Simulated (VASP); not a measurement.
# Ti5AlN6 (P4/mmm) in VASP: single point with PBE

Aim: the single point of Ti5AlN6 with PBE.

Program: VASP 6.6.1. These are calculated values, not measurements. Logs are shortened: lines on timing, memory, paths and dates and some standing lists are left out, and cuts for length are marked.

### Step 1. The cell of the first run

It takes space group P4/mmm (No. 123, tetragonal). The conventional cell has a = 2.981 Å, b = 2.981 Å, c = 12.734 Å, α = 90.00°, β = 90.00°, γ = 90.00°. Within 2.8 Å of Ti (site symmetry 4mm) lie 6 N at 2.09 to 2.17 Å. Within 2.8 Å of Ti (site symmetry 4mm) lie 6 N at 2.11 to 2.19 Å. Within 2.8 Å of Ti (site symmetry 4/mmm) lie 6 N at 2.11 Å. Al (site symmetry 4/mmm) has 6 N at 2.04 to 2.11 Å within 2.7 Å. N (site symmetry 4mm) has 1 Al at 2.04 Å and 5 Ti at 2.11 to 2.19 Å within 2.7 Å. Within 2.8 Å of N (site symmetry 4mm) lie 6 Ti at 2.09 to 2.11 Å. N (site symmetry 4/mmm) has 6 Ti at 2.11 to 2.14 Å within 2.8 Å. N (site symmetry 4/mmm) has 4 Al at 2.11 Å and 2 Ti at 2.17 Å within 2.8 Å.

### Step 2. Single point, PBE

POSCAR reads:

```
Ti5AlN6
1.0
    2.9805092000      0.0000000000      0.0000000000
    0.0000000000      2.9805092000      0.0000000000
    0.0000000000      0.0000000000     12.7342438000
Ti Al N
5 1 6
Direct
    0.5000000000      0.5000000000      0.1701970000
    0.0000000000      0.0000000000      0.3316880000
    0.5000000000      0.5000000000      0.5000000000
    0.0000000000      0.0000000000      0.6683120000
    0.5000000000      0.5000000000      0.8298030000
    0.0000000000      0.0000000000      0.0000000000
    0.0000000000      0.0000000000      0.1598570000
    0.5000000000      0.5000000000      0.3341830000
    0.0000000000      0.0000000000      0.5000000000
    0.5000000000      0.5000000000      0.6658170000
    0.0000000000      0.0000000000      0.8401430000
    0.5000000000      0.5000000000      0.0000000000
```

INCAR.step1 reads:

```
SYSTEM = Ti5AlN6
ALGO = Normal ; EDIFF = 1E-6
ENCUT = 520 ; GGA = PE
GGA_COMPAT = .False. ; ISIF = 2
ISMEAR = 0 ; LASPH = .True.
LCHARG = .True. ; LMAXMIX = 4
LORBIT = 11 ; LREAL = .False.
LWAVE = .False. ; NBANDS = 58
NEDOS = 2001 ; NELM = 120
PREC = Accurate ; SIGMA = 0.1
```

KPOINTS.step1 reads:

```
k-points
0
Gamma
  12 12 4
  0 0 0
```

INCAR.step2 reads:

```
SYSTEM = Ti5AlN6
ALGO = Normal ; EDIFF = 1E-6
ENCUT = 520 ; GGA = PE
GGA_COMPAT = .False. ; ICHARG = 11
ISIF = 2 ; ISMEAR = -5
LASPH = .True. ; LCHARG = .False.
LMAXMIX = 4 ; LORBIT = 11
LREAL = .False. ; LWAVE = .False.
NEDOS = 1001 ; NELM = 120
PREC = Accurate ; SIGMA = 0.1
```

KPOINTS.step2 reads:

```
k-points
0
Gamma
  18 18 6
  0 0 0
```

Potentials or basis: VASP PAW PBE potentials, release 64 (Ti_sv, Al, N).

Command:

```bash
$ cat potpaw_PBE.64/Ti_sv/POTCAR potpaw_PBE.64/Al/POTCAR potpaw_PBE.64/N/POTCAR > POTCAR
$ cp INCAR.step1 INCAR
$ cp KPOINTS.step1 KPOINTS
$ mpirun -np 1 vasp_std > vasp.out
$ cp INCAR.step2 INCAR
$ cp KPOINTS.step2 KPOINTS
$ mpirun -np 1 vasp_std > vasp.out
```

OUTCAR:

```text
SYSTEM = Ti5AlN6
   EDIFF = 1E-6
   ENCUT = 520
   GGA = PE
   ICHARG = 11
   ISIF = 2
   ISMEAR = -5
   LASPH = .True.
   LORBIT = 11
   LREAL = .False.
   NELM = 120
   PREC = Accurate

 ion  position               nearest neighbor table
   1  0.500  0.500  0.170-   8 2.09   7 2.11   7 2.11   7 2.11   7 2.11  12 2.17   6 3.02   6 3.02
                             6 3.02   6 3.02
   2  0.000  0.000  0.332-   8 2.11   8 2.11   8 2.11   8 2.11   9 2.14   7 2.19
   3  0.500  0.500  0.500-   9 2.11   9 2.11   9 2.11   9 2.11  10 2.11   8 2.11
   4  0.000  0.000  0.668-  10 2.11  10 2.11  10 2.11  10 2.11   9 2.14  11 2.19
   5  0.500  0.500  0.830-  10 2.09  11 2.11  11 2.11  11 2.11  11 2.11  12 2.17   6 3.02   6 3.02
                             6 3.02   6 3.02
   6  0.000  0.000  0.000-   7 2.04  11 2.04  12 2.11  12 2.11  12 2.11  12 2.11   5 3.02   5 3.02
                             1 3.02   5 3.02   1 3.02   1 3.02   5 3.02   1 3.02
   7  0.000  0.000  0.160-   6 2.04   1 2.11   1 2.11   1 2.11   1 2.11   2 2.19
   8  0.500  0.500  0.334-   1 2.09   2 2.11   2 2.11   2 2.11   2 2.11   3 2.11
   9  0.000  0.000  0.500-   3 2.11   3 2.11   3 2.11   3 2.11   4 2.14   2 2.14
  10  0.500  0.500  0.666-   5 2.09   4 2.11   4 2.11   4 2.11   4 2.11   3 2.11
  11  0.000  0.000  0.840-   6 2.04   5 2.11   5 2.11   5 2.11   5 2.11   4 2.19
  12  0.500  0.500  0.000-   6 2.11   6 2.11   6 2.11   6 2.11   1 2.17   5 2.17

  LATTYP: Found a simple tetragonal cell.
 ALAT       =     2.9805092000
 C/A-ratio  =     4.2725061208

  Lattice vectors:

 A1 = (   2.9805092000,   0.0000000000,   0.0000000000)
 A2 = (   0.0000000000,   2.9805092000,   0.0000000000)
 A3 = (   0.0000000000,   0.0000000000,  12.7342438000)

Analysis of symmetry for initial positions (statically):
=====================================================================
 Subroutine PRICEL returns:
 Original cell was already a primitive cell.

 Routine SETGRP: Setting up the symmetry group for a
 simple tetragonal supercell.

 Subroutine GETGRP returns: Found 16 space group operations
 (whereof 16 operations were pure point group operations)
 out of a pool of 16 trial point group operations.

The static configuration has the point symmetry D_4h.

Analysis of symmetry for dynamics (positions and initial velocities):
=====================================================================
 Subroutine PRICEL returns:
 Original cell was already a primitive cell.

 Routine SETGRP: Setting up the symmetry group for a
 simple tetragonal supercell.

 Subroutine GETGRP returns: Found 16 space group operations
 (whereof 16 operations were pure point group operations)
 out of a pool of 16 trial point group operations.

The dynamic configuration has the point symmetry D_4h.

 Subroutine INISYM returns: Found 16 space group operations
 (whereof 16 operations are pure point group operations),
 and found     1 'primitive' translations

----------------------------------------------------------------------------------------

                                     Primitive cell

  volume of cell :     113.1238

  direct lattice vectors                    reciprocal lattice vectors
     2.980509200  0.000000000  0.000000000     0.335513140  0.000000000  0.000000000
     0.000000000  2.980509200  0.000000000     0.000000000  0.335513140  0.000000000
     0.000000000  0.000000000 12.734243800     0.000000000  0.000000000  0.078528416

  length of vectors
     2.980509200  2.980509200 12.734243800     0.335513140  0.335513140  0.078528416

  position of ions in fractional coordinates (direct lattice)
     0.500000000  0.500000000  0.170197000
     0.000000000  0.000000000  0.331688000
     0.500000000  0.500000000  0.500000000
     0.000000000  0.000000000  0.668312000
     0.500000000  0.500000000  0.829803000
     0.000000000  0.000000000  0.000000000
     0.000000000  0.000000000  0.159857000
     0.500000000  0.500000000  0.334183000
     0.000000000  0.000000000  0.500000000
     0.500000000  0.500000000  0.665817000
     0.000000000  0.000000000  0.840143000
     0.500000000  0.500000000  0.000000000

  ion indices of the primitive-cell ions
   primitive index   ion index
                 1           1
                 2           2
                 3           3
                 4           4
                 5           5
                 6           6
                 7           7
                 8           8
                 9           9
                10          10
                11          11
                12          12

----------------------------------------------------------------------------------------

 KPOINTS: k-points

Automatic generation of k-mesh.
 Grid dimensions read from file:
 generate k-points for:   18   18    6

 Generating k-lattice:

  Cartesian coordinates                     Fractional coordinates (reciprocal lattice)
     0.018639619  0.000000000  0.000000000     0.055555556  0.000000000  0.000000000
     0.000000000  0.018639619  0.000000000     0.000000000  0.055555556  0.000000000
     0.000000000  0.000000000  0.013088069     0.000000000  0.000000000  0.166666667

  Length of vectors
     0.018639619  0.018639619  0.013088069

  Shift w.r.t. Gamma in fractional coordinates (k-lattice)
     0.000000000  0.000000000  0.000000000

 TETIRR: Found   2916 inequivalent tetrahedra from    11664

 Subroutine IBZKPT returns following result:
 ===========================================

 Found    220 irreducible k-points:

 Following reciprocal coordinates:
            Coordinates               Weight
  0.000000  0.000000  0.000000      1.000000
  0.055556  0.000000  0.000000      4.000000
  0.111111  0.000000  0.000000      4.000000
  0.166667  0.000000  0.000000      4.000000
  0.222222  0.000000  0.000000      4.000000
  0.277778  0.000000  0.000000      4.000000
[... 16 lines left out ...]
  0.277778  0.111111  0.000000      8.000000
  0.333333  0.111111  0.000000      8.000000
 [... further k-points ...]
   k-points           NKPTS =    220   k-points in BZ     NKDIM =    220   number of bands    NBANDS=     55
   number of dos      NEDOS =   1001   number of ions     NIONS =     12
   total plane-waves  NPLWV =  55296
   dimension x,y,z NGX =    24 NGY =   24 NGZ =   96
   dimension x,y,z NGXF=    48 NGYF=   48 NGZF=  192
   ions per type =               5   1   6
   NGX,Y,Z   is equivalent  to a cutoff of  13.39, 13.39, 12.53 a.u.
   NGXF,Y,Z  is equivalent  to a cutoff of  26.77, 26.77, 25.07 a.u.
 SYSTEM =  Ti5AlN6
   PREC   = accura    normal or accurate (medium, high low for compatibility)
   ISTART =      0    job   : 0-new  1-cont  2-samecut
   ICHARG =     11    charge: 1-file 2-atom 10-const
   ISPIN  =      1    spin polarized calculation?
   LNONCOLLINEAR =      F non collinear calculations
   LSORBIT =      F    spin-orbit coupling
   LASPH  =      T    aspherical Exc in radial PAW
   ENCUT  =  520.0 eV  38.22 Ry    6.18 a.u.   5.54  5.54 23.68*2*pi/ulx,y,z
   NELM   =    120;   NELMIN=  2; NELMDL=  0     # of ELM steps
   EDIFF  = 0.1E-05   stopping-criterion for ELM
   LREAL  =      F    real-space projection
   EDIFFG = 0.1E-04   stopping-criterion for IOM
   NSW    =      0    number of steps for IOM
   IBRION =     -1    ionic relax: 0-MD 1-quasi-New 2-CG
   NFREE  =      0    steps in history (QN), initial steepest desc. (CG)
   ISIF   =      2    stress and relaxation
   ISYM   =      2    0-nonsym 1-usesym 2-fastsym
   POTIM  = 0.5000    time-step for ionic-motion
   TEBEG  =    0.0;   TEEND  =   0.0 temperature during run
   PSTRESS=    0.0 pullay stress
   NELECT =      93.0000    total number of electrons
   NUPDOWN=      -1.0000    fix difference up-down
   EMIN   =  10.00;   EMAX   =-10.00  energy-range for DOS
   EFERMI =   0.00;   METHOD = LEGACY
   ISMEAR =    -5;   SIGMA  =   0.10  broadening in eV -4-tet -1-fermi 0-gaus
   EFERMI_NEDOS =   21; number of points for ismear=-14 and -15
   IALGO  =     38    algorithm
   IMIX   =      4    mixing-type and parameters
     AMIX     =   0.40;   BMIX     =  1.00
     AMIX_MAG =   1.60;   BMIX_MAG =  1.00
  volume/ion in A,a.u.               =       9.43        63.62
  Fermi-wavevector in a.u.,A,eV,Ry     =   1.533620  2.898122 32.000774  2.351991
  Thomas-Fermi vector in A             =   2.640662
   LORBIT       =     11    0 simple, 1 ext, 2 COOP (PROOUT), +10 PAW based schemes
   GGA     = PE    functional components
   LHFCALC =     F    Hartree Fock is set to
   AEXX    =    0.0000 exact exchange contribution
   IVDW    =     0    specifies the selected vdW correction
   LEPSILON=     F    determine dielectric tensor
   LRPA    =     F    only Hartree local field effects (RPA)
 non-spin polarized calculation
 Fermi weights with tetrahedron method with Bloechl corrections
  energy-cutoff  :      520.00
  volume of cell :      113.12
 maximum number of plane-waves:      3083
 NGX is ok and might be reduce to    24

 number of electron      92.9999980 magnetization

 Free energy of the ion-electron system (eV)
  ---------------------------------------------------
  ext. energy  EPLUGINS =         0.00000000
  ---------------------------------------------------
  free energy    TOTEN  =      -112.29000952 eV

  energy without entropy =     -112.29000952  energy(sigma->0) =     -112.29000952

 E-fermi :  11.2940     XC(G=0): -12.8538

 val. band max:       11.3050984371   @ k =   0.0556   0.0556   0.5000
 cond. band min:      11.2288368726   @ k =   0.5000   0.1667   0.0000
 fundamental gap:     -0.0762615645
 Fermi energy:        11.2939615151

 k-point     1 :       0.0000    0.0000    0.0000
  band No.  band energies     occupation
      1     -46.5301      2.00000
      2     -46.5008      2.00000
      3     -46.4930      2.00000
      4     -46.3840      2.00000
      5     -46.3715      2.00000
      6     -23.0092      2.00000
[... 47 lines left out ...]
     54      12.1813      0.00000
     55      12.2183      0.00000

 k-point     2 :       0.0556    0.0000    0.0000
  band No.  band energies     occupation
      1     -46.5284      2.00000
      2     -46.4993      2.00000
      3     -46.4918      2.00000
      4     -46.3834      2.00000
      5     -46.3711      2.00000
      6     -23.0060      2.00000
[... 47 lines left out ...]
     54      12.2712      0.00000
     55      12.3544      0.00000
[... 1216 lines left out ...]
     54      12.7532      0.00000
     55      13.0025      0.00000

 k-point    24 :       0.3333    0.1111    0.0000
  band No.  band energies     occupation
      1     -46.4836      2.00000
      2     -46.4590      2.00000
      3     -46.4584      2.00000
      4     -46.3646      2.00000
      5     -46.3612      2.00000
      6     -23.0387      2.00000
[... 47 lines left out ...]
     54      12.9035      0.00000
     55      12.9236      0.00000

 [... further k-points ...]

------------------------ aborting loop because EDIFF is reached ----------------------------------------

  FORCE on cell =-STRESS in cart. coord.  units (eV):
  Direction    XX          YY          ZZ          XY          YZ          ZX
  --------------------------------------------------------------------------------------
  -------------------------------------------------------------------------------------
  Total        0.2622934      0.2622934      0.4081238      0.0000000      0.0000000      0.0000000
  in kB        3.7148716      3.7148716      5.7802742      0.0000000      0.0000000      0.0000000
  external PRESSURE =       4.4033391 kB  Pullay stress =       0.0000000 kB

 VOLUME and BASIS-vectors are now :
 -----------------------------------------------------------------------------
  energy-cutoff  :      520.00
  volume of cell :      113.12
      direct lattice vectors                 reciprocal lattice vectors
     2.980509200  0.000000000  0.000000000     0.335513140  0.000000000  0.000000000
     0.000000000  2.980509200  0.000000000     0.000000000  0.335513140  0.000000000
     0.000000000  0.000000000 12.734243800     0.000000000  0.000000000  0.078528416

 POSITION                                       TOTAL-FORCE (eV/Angst)
 -----------------------------------------------------------------------------------
      1.49025      1.49025      2.16733        -0.000000     -0.000000     -0.022506
      0.00000      0.00000      4.22380         0.000000      0.000000     -0.045897
      1.49025      1.49025      6.36712         0.000000      0.000000      0.000000
      0.00000      0.00000      8.51045         0.000000      0.000000      0.045897
      1.49025      1.49025     10.56691         0.000000     -0.000000      0.022506
      0.00000      0.00000      0.00000         0.000000      0.000000      0.000000
      0.00000      0.00000      2.03566         0.000000     -0.000000     -0.012133
      1.49025      1.49025      4.25557         0.000000      0.000000      0.005497
      0.00000      0.00000      6.36712         0.000000      0.000000      0.000000
      1.49025      1.49025      8.47868         0.000000     -0.000000     -0.005497
      0.00000      0.00000     10.69859        -0.000000      0.000000      0.012133
      1.49025      1.49025      0.00000         0.000000      0.000000      0.000000
 -----------------------------------------------------------------------------------
    total drift:                                0.000000     -0.000000      0.000000

  FREE ENERGIE OF THE ION-ELECTRON SYSTEM (eV)
  ---------------------------------------------------
  free  energy   TOTEN  =      -112.2900095244 eV

  energy  without entropy=     -112.2900095244  energy(sigma->0) =     -112.29000952

 total charge

# of ion       s       p       d       tot
------------------------------------------
    1        2.191   6.237   1.960  10.388
    2        2.181   6.225   1.990  10.397
    3        2.187   6.237   1.971  10.395
    4        2.181   6.225   1.990  10.397
    5        2.191   6.237   1.960  10.388
    6        0.307   0.353   0.000   0.660
    7        1.243   2.525   0.000   3.767
    8        1.249   2.516   0.000   3.764
    9        1.246   2.510   0.000   3.756
   10        1.249   2.516   0.000   3.764
   11        1.243   2.525   0.000   3.767
   12        1.223   2.534   0.000   3.757
--------------------------------------------------
tot         18.690  46.640   9.871  75.201
```

It took 56 min on 1 thread of AMD EPYC 9755, shared host; peak memory 0.93 GiB.

What came out:

```
Valence electrons inside the program's atomic spheres : Ti 10.39, 10.40 (each value once); Al 0.66; N 3.77, 3.76 (each value once)
```

Levels at points of the mesh, in eV from the Fermi level:
| k point | band 43 | band 44 | band 45 | band 46 | band 47 | band 48 | band 49 | band 50 | band 51 | band 52 |
| --- | --- | --- | --- | --- | --- | --- | --- | --- | --- | --- |
| (0.00, 0.00, 0.00) | -2.60 | -2.01 | -1.87 | -1.87 | -1.86 | -1.26 | -0.83 | -0.33 | -0.33 | 0.72 |
| (0.50, 0.00, 0.00) | -3.97 | -2.75 | 1.00 | 1.21 | 1.51 | 1.55 | 1.56 | 1.56 | 1.57 | 1.71 |
| (0.50, 0.50, 0.00) | -3.31 | -2.92 | -2.75 | -2.75 | -0.69 | -0.69 | 0.55 | 0.55 | 1.77 | 1.81 |
| (0.00, 0.00, 0.50) | -2.36 | -2.36 | -2.12 | -2.12 | -1.96 | -1.31 | -0.80 | -0.06 | -0.06 | 0.53 |
| (0.50, 0.00, 0.50) | -3.94 | -2.75 | 1.18 | 1.21 | 1.23 | 1.43 | 1.47 | 1.56 | 1.60 | 1.61 |
| (0.50, 0.50, 0.50) | -3.93 | -3.33 | -2.08 | -2.08 | -1.23 | -1.23 | 0.95 | 0.95 | 1.82 | 1.82 |

Caveat: an odd number of electrons without spin polarisation forces a metal; a magnetic or distorted state may lie lower.
